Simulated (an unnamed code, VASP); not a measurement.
## SnS2: VASP beside the unnamed code

The input INCAR:

```
  PREC = Accurate
  ENCUT = 450
  EDIFF = 1E-7
  ISMEAR = 0
  SIGMA = 0.02
  LREAL = False
  LASPH = True
  NELM = 120
  ALGO = Normal
  ISIF = 2
  LWAVE = False
  LCHARG = False
  LDIPOL = True
  IDIPOL = 3
  DIPOL = 0.5 0.5 0.500
  GGA = PE
  IVDW = 12
  IBRION = 2
  NSW = 60
  EDIFFG = -0.01
  GGA_COMPAT = False
  NELMIN = 4
  NELMDL = -8
```

Contents of KPOINTS:

```
regular mesh
0
Gamma
  12 12 1
```

File POSCAR:

```
SnS2
1.0
    3.9212291772      0.0000000000      0.0000000000
   -1.9606145886      3.3958840815      0.0000000000
    0.0000000000      0.0000000000     31.9125768144
S Sn
2 1
Direct
    0.3333333333      0.6666666667      0.4534911230
    0.6666666667      0.3333333333      0.5465088770
    0.0000000000      0.0000000000      0.5000000000
```

Input for the unnamed code:

```yaml
crystal:
  lattice:
    - [3.9212291772, 0.0, 0.0]
    - [-1.9606145886, 3.3958840815, 0.0]
    - [0.0, 0.0, 31.9125768144]
  atoms:
    - { symbol: S, position: [0.3333333333, 0.6666666667, 0.453491123] }
    - { symbol: Sn, position: [0.0, 0.0, 0.5] }
    - { symbol: S, position: [0.6666666667, 0.3333333333, 0.546508877] }
  periodic: [true, true, false]
basis:
  ecutwfc: 420
kpoints:
  mp_grid: { grid: [12, 12, 1] }
  band_path:
    path:
      - [0, 0, 0]
      - [0.5, 0, 0]
      - [0.3333333333333, 0.3333333333333, 0]
      - [0, 0, 0]
    npoints: 8
hamiltonian:
  xc: pbe
  dispersion: d3bj
scf:
  occupations: { method: gaussian, width: 0.02 }
output:
  forces: true
  stress: true
  eigenvalues: true
  write_density: true
  write_potential: true
  elf: true
  volumetric_format: npy
relax:
  adjacent_minimum: "off"
  f_tol: 0.01
  max_steps: 40
```

Change from the starting cell: biaxial strain +0.070, atoms relaxed.

Alike in both runs: task relaxation of the atoms; functional PBE; dispersion D3(BJ); k mesh 12 × 12 × 1; occupations gaussian, width 0.02 eV; no spin polarisation.

|  | VASP | unnamed code |
| --- | --- | --- |
| version | VASP 6.6.1 | unnamed code |
| potentials or method | VASP PAW PBE potentials, release 64 (S, Sn_d) | scalar-relativistic, plane waves, PAW |
| plane-wave cutoff (eV) | 450 | 420 |
| valence electrons in the cell | 26 | 26 |

The unnamed code gave:

| Property | Result |
| --- | --- |
| gap on the k mesh at the Fermi level, each at its own relaxed structure (eV) | 1.45 |

Estimate VASP's values.

gap on the k mesh at the Fermi level, each at its own relaxed structure (eV): 1.46.

The unnamed code's warnings: stress scf threshold loose.

Run times:

|  | VASP | unnamed code |
| --- | --- | --- |
| wall time | not given | 26 s |
| run on | 1 core | 1 thread |
| processor | Intel Xeon Platinum 8488C (Sapphire Rapids) | Intel Xeon 6975P-C (Granite Rapids) |
| launch command | `mpirun -np 1 vasp_std > vasp.out` | `dft run input.yaml --threads 1 --pin off --max-ram 2560MiB --backend cpu --events-out ev --progress --plain --runs-dir out` |

Each run was timed once on a shared host, so it is rough. The unnamed code's time covers its whole relaxation, of 4 steps. The unnamed code was a development build. These times show the scale of the cost.
